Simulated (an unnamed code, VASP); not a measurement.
## Two plane-wave programs on Sc

The input INCAR:

```
SYSTEM = Sc
PREC = Accurate ; ENCUT = 500
EDIFF = 1E-6 ; ISMEAR = 1
SIGMA = 1.0 ; LREAL = .FALSE.
LASPH = .TRUE. ; NELM = 120
ALGO = Normal ; ISIF = 2
LWAVE = .FALSE. ; LCHARG = .FALSE.
GGA = CA ; NBANDS = 18
GGA_COMPAT = .FALSE.
```

The input KPOINTS:

```
regular mesh
0
G
  11 11 6
  0 0 0
```

POSCAR

```
Sc
1.0
    3.2269060027      0.0000000000      0.0000000000
   -1.6134530014      2.7945825740      0.0000000000
    0.0000000000      0.0000000000      5.0094253455
Sc
2
Direct
    0.3333333333      0.6666666667      0.2500000000
    0.6666666667      0.3333333333      0.7500000000
```

Input for the unnamed code:

```yaml
crystal:
  lattice:
    - [3.2269060027, 0.0, 0.0]
    - [-1.6134530014, 2.794582574, 0.0]
    - [0.0, 0.0, 5.0094253455]
  atoms:
    - { symbol: Sc, position: [0.3333333333, 0.6666666667, 0.25] }
    - { symbol: Sc, position: [0.6666666667, 0.3333333333, 0.75] }
hamiltonian:
  xc: lda
  pseudopotentials:
    kind: paw
    paw:
      Sc: "pseudopotentials/Sc.paw"
basis:
  ecutwfc: 420
  fft_grid_basis: typed
kpoints:
  mp_grid: { grid: [11, 11, 6], shift: [0, 0, 0] }
magnetization:
  spin_polarized: false
scf:
  occupations: { method: methfessel_paxton, width: 1.0 }
  lower_state_search: "off"
output:
  stress: true
  write_density: true
  write_potential: true
  elf: true
  volumetric_format: npy
```

Alike in both runs: task single point; functional LDA; k mesh 11 × 11 × 6; occupations methfessel-paxton of order 1, width 1 eV; no spin polarisation.

```csv
,VASP,unnamed code
version,VASP 6.6.1,unnamed code
potentials or method,"VASP PAW LDA potentials, release 64 (Sc_sv), cutoff 500 eV","plane waves (420 eV) with PAW, scalar-relativistic"
valence electrons in the cell,22,22
```

|  | VASP | unnamed code | unnamed code less VASP |
| --- | --- | --- | --- |
| pressure (GPa) | -0.1 | -0.1 | -0.07 |
| traceless stress, the component that is largest in VASP (GPa) | 0.55 | 0.55 | -0.008 |

LDA's correlation is that of Perdew and Zunger in VASP and of Perdew and Wang (1992) in the unnamed code.

Cost of the runs:

|  | unnamed code | VASP |
| --- | --- | --- |
| wall time | 1.7 s | not given |
| run on | 2 threads | 1 core |
| processor | Arm Neoverse V2 | Intel Xeon 6975P-C (Granite Rapids) |
| launch command | `dft run input.yaml --threads 2 --pin off --max-ram 5120MiB --backend cpu --events-out ev --progress --plain --runs-dir out` | `mpirun -np 1 vasp_std > vasp.out` |

Each time is that of a single run on a shared host, so it is rough. A run may also have computed things that aren't shown. The unnamed code was a development build.
